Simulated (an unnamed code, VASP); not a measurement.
**LaBe2Au3 in VASP and in the unnamed code**

```
Be La Au
1.0
     2.65167    4.59282    0.00000
    -2.65167    4.59282    0.00000
     0.00000    0.00000    4.30842
Be La Au
2 1 3
Direct
  0.33330 0.33340 0.00000
  0.66660 0.66670 0.00000
  0.00000 0.00000 0.00000
  0.50000 0.50000 0.50000
  0.50000 0.00000 0.50000
  0.00000 0.50000 0.50000
```

Alike in both runs: task single point; functional r2SCAN; k mesh 7 × 7 × 8; no spin polarisation.

|  | VASP | unnamed code |
| --- | --- | --- |
| version | VASP 6.6.1 | unnamed code |
| potentials or method | VASP PAW PBE potentials, release 64 (Be, La, Au) | PAW plane waves |
| plane-wave cutoff (eV) | 520 | 500 |
| occupations | fermi-dirac, width 0.1 eV | fermi-dirac |
| valence electrons in the cell | 48 | 72 |

The unnamed code gave:

```
pressure (GPa)                                                : 3.0
traceless stress, the component that is largest in VASP (GPa) : -13.14
```

Task: Estimate VASP's values.

Result: Pressure (GPa): 3.0; traceless stress, the component that is largest in VASP (GPa): -13.32.

VASP's potentials were made for PBE, not for r2SCAN. VASP's potentials hold 48 valence electrons a cell and the unnamed code's 72, so a difference there can come from the potentials and not from the codes. The unnamed code's warnings: structure snapped to symmetry.

Neither program's run includes spin-orbit coupling.
